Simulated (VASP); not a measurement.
# GaAs (F-43m) in VASP: further runs, part 2 of 3

VASP 6.6.1. Earlier steps stand in the parts before.

## Step 3: Relaxation of cell and atoms, LDA, target pressure 25 GPa, at which the enthalpy is minimised

This run uses another cell than the first one, of 21.99 Å³/atom.

The input, INCAR:

```
ALGO = Normal
EDIFF = 1E-6
EDIFFG = -0.001
ENCUT = 600
IBRION = 2
ISIF = 3
ISMEAR = 0
LASPH = True
LCHARG = False
LREAL = False
LWAVE = False
NELM = 60
NSW = 80
PREC = Accurate
PSTRESS = 250.0
SIGMA = 0.01
```

The input, KPOINTS:

```
k-points
0
Gamma
  12 12 12
```

The input, POSCAR:

```
GaAs
1.0
    0.0000000000      2.8015748656      2.8015748656
    2.8015748656      0.0000000000      2.8015748656
    2.8015748656      2.8015748656      0.0000000000
Ga As
1 1
Direct
    0.0000000000      0.0000000000      0.0000000000
    0.7500000000      0.7500000000      0.7500000000
```

Potentials or basis: VASP PAW LDA potentials, release 64 (Ga_d, As).

The run is started by

```
> cat potpaw_LDA.64/Ga_d/POTCAR potpaw_LDA.64/As/POTCAR > POTCAR
> mpirun -np 1 vasp_std > vasp.out
```

OUTCAR:

```text
EDIFF = 1E-6
   EDIFFG = -0.001
   ENCUT = 600
   IBRION = 2
   ISIF = 3
   ISMEAR = 0
   LASPH = True
   LREAL = False
   NELM = 60
   NSW = 80
   PREC = Accurate
   PSTRESS = 250.0

 ion  position               nearest neighbor table
   1  0.000  0.000  0.000-   2 2.43   2 2.43   2 2.43   2 2.43
   2  0.750  0.750  0.750-   1 2.43   1 2.43   1 2.43   1 2.43

  LATTYP: Found a face centered cubic cell.
 ALAT       =     5.6031497312

  Lattice vectors:

 A1 = (   0.0000000000,   2.8015748656,   2.8015748656)
 A2 = (   2.8015748656,   0.0000000000,   2.8015748656)
 A3 = (   2.8015748656,   2.8015748656,   0.0000000000)

Analysis of symmetry for initial positions (statically):
=====================================================================
 Subroutine PRICEL returns:
 Original cell was already a primitive cell.

 Routine SETGRP: Setting up the symmetry group for a
 face centered cubic supercell.

 Subroutine GETGRP returns: Found 24 space group operations
 (whereof 24 operations were pure point group operations)
 out of a pool of 48 trial point group operations.

The static configuration has the point symmetry T_d .

Analysis of symmetry for dynamics (positions and initial velocities):
=====================================================================
 Subroutine PRICEL returns:
 Original cell was already a primitive cell.
[... 198 lines left out ...]

 val. band max:       11.0859104242   @ k =  -0.0833   0.0833   0.0000
 cond. band min:      11.1133899594   @ k =   0.4167   0.4167   0.0000
 fundamental gap:      0.0274795351
 Fermi energy:        11.1007050766

 k-point     1 :       0.0000    0.0000    0.0000
  band No.  band energies     occupation
      1      -7.3014      2.00000
      2      -6.2336      2.00000
      3      -6.2336      2.00000
      4      -6.2336      2.00000
      5      -5.8826      2.00000
      6      -5.8826      2.00000
      7      11.3064      0.00000
      8      11.3064      0.00000
      9      11.3064      0.00000
     10      14.6444      0.00000
     11      14.6444      0.00000
     12      14.6444      0.00000
     13      16.1518      0.00000
[... 439 lines left out ...]
  energy  without entropy=       -9.2138669459  energy(sigma->0) =       -9.21386695

  enthalpy is  TOTEN    =        -3.5061677367 eV   P V=        5.7076992091

[... ionic steps 4 to 13 ...]

--------------------------------------- Ionic step       14  -------------------------------------------

 number of electron      17.9999997 magnetization

------------------------ aborting loop because EDIFF is reached ----------------------------------------
[... 71 lines left out ...]
--------------------------------------- Ionic step       16  -------------------------------------------

 number of electron      17.9999997 magnetization

 Free energy of the ion-electron system (eV)
  ---------------------------------------------------
  ext. energy  EPLUGINS =         0.00000000
  ---------------------------------------------------
  free energy    TOTEN  =        -9.10678726 eV

  energy without entropy =       -9.10678726  energy(sigma->0) =       -9.10678726

 E-fermi :   6.3675     XC(G=0): -10.9751

 val. band max:        6.3255069730   @ k =   0.0000   0.0000   0.0000
 cond. band min:       7.1519181709   @ k =   0.5000   0.5000   0.0000
 fundamental gap:      0.8264111979
 Fermi energy:         6.3675318476

 k-point     1 :       0.0000    0.0000    0.0000
  band No.  band energies     occupation
      1      -9.2386      2.00000
      2      -9.2386      2.00000
      3      -9.2386      2.00000
      4      -9.0847      2.00000
      5      -9.0847      2.00000
      6      -8.3751      2.00000
      7       6.3255      2.00000
      8       6.3255      2.00000
      9       6.3255      2.00000
     10       8.5167      0.00000
     11       9.9952      0.00000
     12       9.9952      0.00000
     13       9.9952      0.00000
[... 401 lines left out ...]
  energy  without entropy=       -9.1067872614  energy(sigma->0) =       -9.10678726

  enthalpy is  TOTEN    =        -3.5142707619 eV   P V=        5.5925164995

 reached required accuracy - stopping structural energy minimisation
```

CONTCAR:

```text
GaAs
   1.00000000000000
     0.0000000000000000    2.6168728256001561    2.6168728256001561
     2.6168728256001561   -0.0000000000000000    2.6168728256001561
     2.6168728256001561    2.6168728256001561   -0.0000000000000000
  Ga              As
     1     1
Direct
     0.0000000000000000    0.0000000000000000    0.0000000000000000
     0.7500000000000000    0.7500000000000000    0.7500000000000000

  0.00000000E+00  0.00000000E+00  0.00000000E+00
  0.00000000E+00  0.00000000E+00  0.00000000E+00
```

Wall time 3.6 min (1 thread of Intel Xeon Platinum 8375C at 2.90GHz (Ice Lake), shared host); peak memory 0.21 GiB.

What came out:

```yaml
Free_energy: -9.1068 eV
Relaxed_volume: 17.92 Å³/atom
Relaxed_cell: a = 3.701 Å, b = 3.701 Å, c = 3.701 Å, α = 60.00°, β = 60.00°, γ = 60.00°
Space_group_after_relaxing_to_0.1_Å: F-43m (No. 216)
Energy_change_on_relaxing_the_run_minimises_the_enthalpy: +267.6 meV/atom
Ionic_steps: 16
Pressure_after_relaxing: 25.0 GPa
Band_gap_on_the_k_mesh: 0.83 eV (least direct gap 2.19 eV)
```

The path:
| step | energy change (eV) | largest force (eV/Å) | pressure (GPa) | volume (Å³) |
| --- | --- | --- | --- | --- |
| 1 | 0.0000 | 0.0000 | 0.30 | 43.98 |
| 2 | 4.7343 | 0.0000 | 133.25 | 25.74 |
| 3 | 0.4280 | 0.0000 | 21.52 | 36.58 |
| 4 | 0.5029 | 0.0000 | 23.96 | 36.05 |
| 5 | 0.5358 | 0.0000 | 25.08 | 35.84 |
| 6 | 0.5295 | 0.0000 | 24.76 | 35.88 |
| 7 | 0.5343 | 0.0000 | 25.02 | 35.85 |
| 8 | 0.5339 | 0.0000 | 24.97 | 35.85 |
| 9 | 0.5341 | 0.0000 | 24.94 | 35.85 |
| 10 | 0.5342 | 0.0000 | 24.97 | 35.85 |
| 11 | 0.5365 | 0.0000 | 25.08 | 35.83 |
| 12 | 0.5349 | 0.0000 | 24.96 | 35.84 |
| 13 | 0.5354 | 0.0000 | 25.05 | 35.84 |
| 14 | 0.5351 | 0.0000 | 25.01 | 35.84 |
| 15 | 0.5351 | 0.0000 | 24.98 | 35.84 |
| 16 | 0.5351 | 0.0000 | 24.99 | 35.84 |

Final structure:
```
CELL_PARAMETERS angstrom
0.00000 2.61687 2.61687
2.61687 0.00000 2.61687
2.61687 2.61687 0.00000
ATOMIC_POSITIONS crystal
Ga 0.00000 0.00000 0.00000
As 0.75000 0.75000 0.75000
```

Caveat: the cell is relaxed towards a set pressure, so the run minimises the enthalpy, not the energy; the volume moved by over 15 % at a fixed basis, so the end points are rough.

(Part 2 of 3 ends here.)
